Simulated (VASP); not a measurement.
# Al3GaN4 (P-4m2) in VASP: further runs, part 2 of 2

VASP 6.6.1. Earlier steps stand in the parts before.

## 5. Relaxation of cell and atoms, PBE

This run uses another cell than the first one, of 13.32 Å³/atom, 1.218 times its volume.

File INCAR:

```
ALGO = Normal ; EDIFF = 1E-6
EDIFFG = -0.04 ; ENCUT = 600
GGA = PE ; IBRION = 2
ISIF = 3 ; ISMEAR = 0
LASPH = T ; LCHARG = F
LREAL = F ; LWAVE = F
NELM = 100 ; NSW = 90
PREC = Accurate ; SIGMA = 0.1
```

File KPOINTS:

```
k-points
0
Gamma
  6 6 2
```

File POSCAR:

```
Al3GaN4
1.0
    3.3522266300      0.0000000000      0.0000000000
    0.0000000000      3.3522266300      0.0000000000
    0.0000000000      0.0000000000      9.4815287300
Al Ga N
3 1 4
Direct
    0.5000000000      0.5000000000      0.2500000000
    0.0000000000      0.0000000000      0.5000000000
    0.5000000000      0.5000000000      0.7500000000
    0.0000000000      0.0000000000      0.0000000000
    0.5000000000      0.0000000000      0.1250000000
    0.0000000000      0.5000000000      0.3750000000
    0.5000000000      0.0000000000      0.6250000000
    0.0000000000      0.5000000000      0.8750000000
```

Run with:

```sh
> cat potpaw_PBE.64/Al/POTCAR potpaw_PBE.64/Ga_d/POTCAR potpaw_PBE.64/N/POTCAR > POTCAR
> mpirun -np 1 vasp_std > vasp.out
```

Wall time 7.7 min (1 thread of Intel Xeon 6975P-C, shared host); peak memory 0.29 GiB.

Results (log left out):

- Free energy: -56.7044 eV
- Relaxed volume: 10.92 Å³/atom
- Relaxed cell: a = 3.140 Å, b = 3.140 Å, c = 8.858 Å, α = 90.00°, β = 90.00°, γ = 90.00°
- Space group after relaxing (to 0.05 Å): P-4m2 (No. 115)
- Energy gained by relaxing: 230.7 meV/atom
- Ionic steps: 10
- Pressure after relaxing: -0.1 GPa
- Largest force after relaxing: 0.025 eV/Å
- Band gap on the k mesh: 3.23 eV, direct

Forces on the atoms (eV/Å):
```
Al   0.000  0.000  0.008
Al   0.000  0.000  0.000
Al   0.000  0.000 -0.008
Ga   0.000  0.000  0.000
N    0.000  0.000  0.025
N    0.000  0.000 -0.013
N    0.000  0.000  0.013
N    0.000  0.000 -0.025
```

The path:
```tsv
step	energy change (eV)	largest force (eV/Å)	pressure (GPa)	volume (Å³)
1	0.0000	0.9063	-24.83	106.55
2	-1.0625	0.6752	27.86	77.78
3	-1.8047	0.6537	-0.04	87.41
4	-1.8047	0.6450	0.79	87.05
5	-1.8340	0.2634	0.59	87.07
6	-1.8358	0.2472	0.58	87.08
7	-1.8436	0.1597	-0.55	87.58
8	-1.8437	0.1503	-0.71	87.63
9	-1.8452	0.0888	0.23	87.21
10	-1.8456	0.0252	-0.07	87.34
```

Final structure:
```
Al Ga N
1.0
     3.14001    0.00000    0.00000
     0.00000    3.14001    0.00000
     0.00000    0.00000    8.85844
Al Ga N
3 1 4
Direct
  0.50000 0.50000 0.25416
  0.00000 0.00000 0.50000
  0.50000 0.50000 0.74584
  0.00000 0.00000 0.00000
  0.50000 0.00000 0.13279
  0.00000 0.50000 0.37703
  0.50000 0.00000 0.62297
  0.00000 0.50000 0.86721
```

Levels at points of the mesh, in eV from the valence-band top:
| k point | band 17 | band 18 | band 19 | band 20 | band 21 | band 22 | band 23 | band 24 | band 25 | band 26 |
| --- | --- | --- | --- | --- | --- | --- | --- | --- | --- | --- |
| (0.00, 0.00, 0.00) | -1.06 | -1.06 | -0.13 | 0.00 | 0.00 | 3.23 | 3.37 | 5.47 | 5.56 | 7.76 |
| (0.50, 0.00, 0.00) | -0.82 | -0.76 | -0.70 | -0.59 | -0.38 | 5.74 | 6.68 | 7.38 | 7.75 | 8.25 |
| (0.50, 0.50, 0.00) | -2.95 | -2.03 | -2.02 | -2.01 | -2.01 | 3.25 | 3.25 | 6.04 | 6.04 | 6.93 |
| (0.00, 0.00, 0.50) | -1.11 | -0.59 | -0.59 | -0.19 | -0.19 | 3.95 | 4.23 | 4.27 | 4.92 | 8.14 |
| (0.50, 0.00, 0.50) | -1.39 | -0.82 | -0.81 | -0.76 | -0.38 | 6.06 | 7.12 | 7.46 | 7.62 | 8.15 |
| (0.50, 0.50, 0.50) | -2.63 | -2.63 | -2.42 | -2.42 | -2.40 | 4.32 | 4.32 | 4.69 | 4.69 | 7.37 |

Caveat: the volume moved by over 15 % at a fixed basis, so the end points are rough. A k mesh can miss the band edges.

## 6. Relaxation of cell and atoms, PBE

File INCAR:

```
SYSTEM = Al3GaN4
  PREC = Accurate
  ENCUT = 600
  EDIFF = 1E-6
  ISMEAR = 0
  SIGMA = 0.02
  LREAL = .False.
  LASPH = .True.
  NELM = 100
  ALGO = Normal
  ISIF = 3
  LWAVE = .False.
  LCHARG = .False.
  GGA = PE
  IBRION = 2
  NSW = 100
  EDIFFG = -0.01
```

File KPOINTS:

```
regular mesh
0
Gamma
  8 8 4
  0 0 0
```

File POSCAR:

```
Al3GaN4
1.0
    3.1423586156      0.0000000000      0.0000000000
    0.0000000000      3.1423586156      0.0000000000
    0.0000000000      0.0000000000      8.8577012753
Al Ga N
3 1 4
Direct
    0.5000000000      0.5000000000      0.2541485738
    0.0000000000      0.0000000000      0.5000000000
    0.5000000000      0.5000000000      0.7458514262
    0.0000000000      0.0000000000      0.0000000000
    0.5000000000      0.0000000000      0.1327607983
    0.0000000000      0.5000000000      0.3769685152
    0.5000000000      0.0000000000      0.6230314848
    0.0000000000      0.5000000000      0.8672392017
```

Potentials or basis: VASP PAW PBE potentials, release 64 (Al, Ga_d, N).

Run with:

```sh
> cat potpaw_PBE.64/Al/POTCAR potpaw_PBE.64/Ga_d/POTCAR potpaw_PBE.64/N/POTCAR > POTCAR
> mpirun -np 1 vasp_std > vasp.out
```

OUTCAR:

```text
SYSTEM = Al3GaN4
   PREC = Accurate
   ENCUT = 600
   EDIFF = 1E-6
   ISMEAR = 0
   LREAL = .False.
   LASPH = .True.
   NELM = 100
   ISIF = 3
   GGA = PE
   IBRION = 2
   NSW = 100
   EDIFFG = -0.01

 ion  position               nearest neighbor table
   1  0.500  0.500  0.254-   5 1.90   5 1.90   6 1.91   6 1.91   2 3.11   2 3.11   2 3.11   2 3.11

   2  0.000  0.000  0.500-   6 1.91   7 1.91   6 1.91   7 1.91   1 3.11   3 3.11   1 3.11   1 3.11
                             3 3.11   3 3.11   1 3.11   3 3.11
   3  0.500  0.500  0.746-   8 1.90   8 1.90   7 1.91   7 1.91   2 3.11   2 3.11   2 3.11   2 3.11

   4  0.000  0.000  0.000-   5 1.96   8 1.96   8 1.96   5 1.96
   5  0.500  0.000  0.133-   1 1.90   1 1.90   4 1.96   4 1.96
   6  0.000  0.500  0.377-   1 1.91   1 1.91   2 1.91   2 1.91
   7  0.500  0.000  0.623-   3 1.91   3 1.91   2 1.91   2 1.91
   8  0.000  0.500  0.867-   3 1.90   3 1.90   4 1.96   4 1.96

  LATTYP: Found a simple tetragonal cell.
 ALAT       =     3.1423586156
 C/A-ratio  =     2.8188066223

  Lattice vectors:

 A1 = (   3.1423586156,   0.0000000000,   0.0000000000)
 A2 = (   0.0000000000,   3.1423586156,   0.0000000000)
 A3 = (   0.0000000000,   0.0000000000,   8.8577012753)

Analysis of symmetry for initial positions (statically):
=====================================================================
 Subroutine PRICEL returns:
 Original cell was already a primitive cell.

 Routine SETGRP: Setting up the symmetry group for a
 simple tetragonal supercell.

 Subroutine GETGRP returns: Found  8 space group operations
 (whereof  8 operations were pure point group operations)
 out of a pool of 16 trial point group operations.

The static configuration has the point symmetry D_2d.

Analysis of symmetry for dynamics (positions and initial velocities):
=====================================================================
 Subroutine PRICEL returns:
 Original cell was already a primitive cell.

 Routine SETGRP: Setting up the symmetry group for a
[... 141 lines left out ...]
  Thomas-Fermi vector in A             =   2.414316
   LORBIT       =      0    0 simple, 1 ext, 2 COOP (PROOUT), +10 PAW based schemes
   GGA     = PE    functional components
   LHFCALC =     F    Hartree Fock is set to
   AEXX    =    0.0000 exact exchange contribution
   IVDW    =     0    specifies the selected vdW correction
   LEPSILON=     F    determine dielectric tensor
   LRPA    =     F    only Hartree local field effects (RPA)
 conjugate gradient relaxation of ions
 non-spin polarized calculation
 Gauss-broadening in eV      SIGMA  =   0.02
  energy-cutoff  :      600.00
  volume of cell :       87.46
 maximum number of plane-waves:      2940
 NGX is ok and might be reduce to    28
   NGX = 13   NGY = 13   NGZ = 35

--------------------------------------- Ionic step        1  -------------------------------------------

 number of electron      41.9999994 magnetization

 Free energy of the ion-electron system (eV)
  ---------------------------------------------------
  ext. energy  EPLUGINS =         0.00000000
  ---------------------------------------------------
  free energy    TOTEN  =       -56.68064744 eV

  energy without entropy =      -56.68064744  energy(sigma->0) =      -56.68064744

------------------------ aborting loop because EDIFF is reached ----------------------------------------

  FORCE on cell =-STRESS in cart. coord.  units (eV):
  Direction    XX          YY          ZZ          XY          YZ          ZX
  --------------------------------------------------------------------------------------
  -------------------------------------------------------------------------------------
  Total       -0.1891266     -0.1891266     -0.1461676      0.0000000      0.0000000     -0.0000000
  in kB       -3.4644213     -3.4644213     -2.6774974      0.0000000      0.0000000     -0.0000000
  external PRESSURE =      -3.2021133 kB  Pullay stress =       0.0000000 kB
[... 155 lines left out ...]
--------------------------------------- Ionic step        5  -------------------------------------------

 number of electron      41.9999994 magnetization

 Free energy of the ion-electron system (eV)
  ---------------------------------------------------
  ext. energy  EPLUGINS =         0.00000000
  ---------------------------------------------------
  free energy    TOTEN  =       -56.68082773 eV

  energy without entropy =      -56.68082773  energy(sigma->0) =      -56.68082773

 E-fermi :   5.7508     XC(G=0): -11.0303

 val. band max:        5.6263806896   @ k =   0.0000   0.0000   0.0000
 cond. band min:       8.8551091679   @ k =   0.0000   0.0000   0.0000
 fundamental gap:      3.2287284783
 Fermi energy:         5.7508232927

 k-point     1 :       0.0000    0.0000    0.0000
  band No.  band energies     occupation
      1      -9.5272      2.00000
      2      -8.7614      2.00000
      3      -8.4289      2.00000
      4      -7.5977      2.00000
      5      -7.2097      2.00000
      6      -7.2097      2.00000
[... 685 lines left out ...]
     25      12.8209      0.00000
     26      13.7029      0.00000

 [... further k-points ...]
[... 5 lines left out ...]
  --------------------------------------------------------------------------------------
  -------------------------------------------------------------------------------------
  Total        0.0000986      0.0000986      0.0166168      0.0000000      0.0000000     -0.0000000
  in kB        0.0018083      0.0018083      0.3048975      0.0000000      0.0000000     -0.0000000
  external PRESSURE =       0.1028380 kB  Pullay stress =       0.0000000 kB
[... 23 lines left out ...]
  FREE ENERGIE OF THE ION-ELECTRON SYSTEM (eV)
  ---------------------------------------------------
  free  energy   TOTEN  =       -56.6808277264 eV

  energy  without entropy=      -56.6808277264  energy(sigma->0) =      -56.68082773

 reached required accuracy - stopping structural energy minimisation
```

CONTCAR:

```text
Al3GaN4
   1.00000000000000
     3.1402819834120002    0.0000000000000000   -0.0000000000000000
     0.0000000000000000    3.1402819834120002    0.0000000000000000
    -0.0000000000000000    0.0000000000000000    8.8545375461032449
  Al              Ga              N
     3     1     4
Direct
     0.5000000000000000    0.5000000000000000    0.2542063788913798
     0.0000000000000000    0.0000000000000000    0.5000000000000000
     0.5000000000000000    0.5000000000000000    0.7457936211086202
     0.0000000000000000    0.0000000000000000    1.0000000000000000
     0.5000000000000000    0.0000000000000000    0.1329114122827008
     0.0000000000000000    0.5000000000000000    0.3769588192390049
     0.5000000000000000    0.0000000000000000    0.6230411807609951
     0.0000000000000000    0.5000000000000000    0.8670885877172992

  0.00000000E+00  0.00000000E+00  0.00000000E+00
  0.00000000E+00  0.00000000E+00  0.00000000E+00
  0.00000000E+00  0.00000000E+00  0.00000000E+00
  0.00000000E+00  0.00000000E+00  0.00000000E+00
  0.00000000E+00  0.00000000E+00  0.00000000E+00
  0.00000000E+00  0.00000000E+00  0.00000000E+00
  0.00000000E+00  0.00000000E+00  0.00000000E+00
  0.00000000E+00  0.00000000E+00  0.00000000E+00
```

It took 4.9 min on 1 thread of Intel Xeon 6975P-C, shared host; peak memory 0.31 GiB.

What came out:

| Property | Result |
| --- | --- |
| Free energy | -56.6808 eV |
| Relaxed volume | 10.91 Å³/atom |
| Relaxed cell | a = 3.140 Å, b = 3.140 Å, c = 8.855 Å, α = 90.00°, β = 90.00°, γ = 90.00° |
| Space group after relaxing (to 0.05 Å) | P-4m2 (No. 115) |
| Energy gained by relaxing | 0.0 meV/atom |
| Ionic steps | 5 |
| Pressure after relaxing | 0.0 GPa |
| Largest force after relaxing | 0.005 eV/Å |
| Band gap on the k mesh | 3.23 eV, direct |

Forces in eV/Å, atoms in the order of the input:
```
Al   0.000  0.000  0.004
Al   0.000  0.000  0.000
Al   0.000  0.000 -0.004
Ga   0.000  0.000  0.000
N    0.000  0.000  0.003
N    0.000  0.000  0.005
N    0.000  0.000 -0.005
N    0.000  0.000 -0.003
```

The path:
```
step  energy change (eV)  largest force (eV/Å)  pressure (GPa)  volume (Å³)
   1              0.0000                0.0299           -0.32        87.46
   2              0.0000                0.0154            0.34        87.19
   3             -0.0002                0.0106            0.01        87.31
   4             -0.0002                0.0109            0.02        87.31
   5             -0.0002                0.0055            0.01        87.32
```

Final structure:
```cif
data_structure
_symmetry_space_group_name_H-M 'P 1'
_symmetry_Int_Tables_number 1
_cell_length_a 3.1403
_cell_length_b 3.1403
_cell_length_c 8.8545
_cell_angle_alpha 90.000
_cell_angle_beta 90.000
_cell_angle_gamma 90.000
_cell_volume 87.32
loop_
_atom_site_label
_atom_site_type_symbol
_atom_site_fract_x
_atom_site_fract_y
_atom_site_fract_z
_atom_site_occupancy
Al1 Al 0.50000 0.50000 0.25421 1
Al2 Al 0.00000 0.00000 0.50000 1
Al3 Al 0.50000 0.50000 0.74579 1
Ga1 Ga 0.00000 0.00000 0.00000 1
N1 N 0.50000 0.00000 0.13291 1
N2 N 0.00000 0.50000 0.37696 1
N3 N 0.50000 0.00000 0.62304 1
N4 N 0.00000 0.50000 0.86709 1
```

Levels at points of the mesh, in eV from the valence-band top:
```tsv
k point	band 18	band 19	band 20	band 21	band 22	band 23	band 24	band 25
(0.00, 0.00, 0.00)	-1.06	-0.13	0.00	0.00	3.23	3.37	5.47	5.57
(0.50, 0.00, 0.00)	-0.76	-0.70	-0.59	-0.38	5.74	6.68	7.38	7.75
(0.50, 0.50, 0.00)	-2.03	-2.02	-2.01	-2.01	3.25	3.25	6.05	6.05
(0.00, 0.00, 0.50)	-0.59	-0.59	-0.19	-0.19	3.95	4.23	4.27	4.92
(0.50, 0.00, 0.50)	-0.82	-0.81	-0.76	-0.38	6.06	7.11	7.46	7.63
(0.50, 0.50, 0.50)	-2.63	-2.42	-2.42	-2.40	4.32	4.32	4.69	4.69
```

A k mesh can miss the band edges.

## 7. Summary

| task | cell | k mesh | cutoff (eV) | smearing | gap on the mesh (eV) | pressure (GPa) | relaxed volume (Å³/atom) | largest force (eV/Å) |
| --- | --- | --- | --- | --- | --- | --- | --- | --- |
| single point | a = 3.142, b = 3.142, c = 8.858 Å, 8 atoms | 6 × 6 × 2 | 520 | gaussian 0.1 eV | 3.22 | -0.2 | - | 0.03 |
| single point | a = 3.352, b = 3.352, c = 9.482 Å, 8 atoms | 6 × 6 × 2 | 520 | gaussian 0.1 eV | 1.78 | -24.7 | - | 0.91 |
| single point | a = 3.142, b = 3.142, c = 8.860 Å, 8 atoms | 8 × 8 × 4 | 520 | gaussian 0.02 eV | 3.22 | -0.2 | - | 0.03 |
| relaxation of cell and atoms | relaxed from a = 3.352, b = 3.352, c = 9.482 Å, 8 atoms | 6 × 6 × 2 | 600 | gaussian 0.1 eV | 3.23 | -0.1 | 10.92 | 0.03 |
| relaxation of cell and atoms | relaxed from a = 3.142, b = 3.142, c = 8.858 Å, 8 atoms | 8 × 8 × 4 | 600 | gaussian 0.02 eV | 3.23 | 0.0 | 10.91 | 0.01 |

Alike in all rows: level PBE; potentials or basis VASP PAW PBE potentials, release 64 (Al, Ga_d, N); no spin polarisation.

Caveats: the volume moved by over 15 % at a fixed basis, so the end points are rough (some runs).

Absolute energies hang on the potentials; compare differences alone.
